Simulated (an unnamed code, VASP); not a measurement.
**Two plane-wave programs on C**

The input INCAR:

```
PREC = Accurate
ENCUT = 600
EDIFF = 1E-6
ISMEAR = 0
SIGMA = 0.1
LREAL = False
LASPH = True
NELM = 60
ALGO = Fast
ISIF = 3
LWAVE = False
LCHARG = False
GGA = PE
IBRION = 2
NSW = 100
EDIFFG = -0.01
```

The input KPOINTS:

```
regular mesh
0
Gamma
  18 18 4
```

Contents of POSCAR:

```
C
1.0
    2.4665446136      0.0000000000      0.0000000000
   -1.2332723068      2.1360902949      0.0000000000
    0.0000000000      0.0000000000     16.9506374223
C
8
Direct
    0.3333333333      0.6666666667      0.4999978888
    0.6666666667      0.3333333333      0.9999978888
    0.3333333333      0.6666666667      0.0000021112
    0.6666666667      0.3333333333      0.5000021112
    0.0000000000      0.0000000000      0.2500000000
    0.0000000000      0.0000000000      0.7500000000
    0.3333333333      0.6666666667      0.2500000000
    0.6666666667      0.3333333333      0.7500000000
```

Input for the unnamed code:

```yaml
crystal:
  lattice:
    - [2.4665446136, 0.0, 0.0]
    - [-1.2332723068, 2.1360902949, 0.0]
    - [0.0, 0.0, 16.9506374223]
  atoms:
    - { symbol: C, position: [0.3333333333, 0.6666666667, 0.4999978888] }
    - { symbol: C, position: [0.6666666667, 0.3333333333, 0.9999978888] }
    - { symbol: C, position: [0.3333333333, 0.6666666667, 2.1112e-06] }
    - { symbol: C, position: [0.6666666667, 0.3333333333, 0.5000021112] }
    - { symbol: C, position: [0.0, 0.0, 0.25] }
    - { symbol: C, position: [0.0, 0.0, 0.75] }
    - { symbol: C, position: [0.3333333333, 0.6666666667, 0.25] }
    - { symbol: C, position: [0.6666666667, 0.3333333333, 0.75] }
basis:
  ecutwfc: 420
kpoints:
  mp_grid: { grid: [18, 18, 4] }
hamiltonian:
  xc: pbe
scf:
  occupations: { method: gaussian, width: 0.1 }
output:
  forces: true
  stress: true
  eigenvalues: true
  write_density: true
  write_potential: true
  elf: true
  volumetric_format: npy
relax:
  adjacent_minimum: "off"
  f_tol: 0.01
  max_steps: 80
  cell: { stress_tol: 0.05 }
```

Alike in both runs: task relaxation of cell and atoms; functional PBE; k mesh 18 × 18 × 4; occupations gaussian, width 0.1 eV; no spin polarisation.

|  | VASP | unnamed code |
| --- | --- | --- |
| version | VASP 6.6.1 | unnamed code |
| potentials or method | VASP PAW PBE potentials, release 64 (C) | scalar-relativistic, plane waves, PAW |
| plane-wave cutoff (eV) | 600 | 420 |
| valence electrons in the cell | 32 | 32 |

|  | VASP | unnamed code | unnamed code less VASP |
| --- | --- | --- | --- |
| gap on the k mesh at the Fermi level, each at its own relaxed structure (eV) | none | none | - |
| relaxed volume (Å³/atom) | 10.47 | 11.16 | +0.696 |
| relaxed length of the cell vector where the two differ most in proportion (Å) | 15.892 | 16.951 | +1.0591 |

A gap of «none» marks a metal or a gap that the smearing closes. One of these differences is far larger than is usual between the two programs; its cause wasn't traced.

How long it took:

|  | unnamed code | VASP |
| --- | --- | --- |
| wall time | 21 s | not given |
| run on | 1 thread | 1 core |
| processor | Intel Xeon 6975P-C (Granite Rapids) | virtual AMD Turin |
| launch command | `dft run input.yaml --threads 1 --pin off --max-ram 2048MiB --backend cpu --events-out ev --progress --plain --runs-dir out` | `mpirun -np 1 vasp_std > vasp.out` |

Each time is that of a single run on a host shared with other jobs, which can slow it. The unnamed code's time covers its whole relaxation, of 2 steps. The unnamed code was a development build.
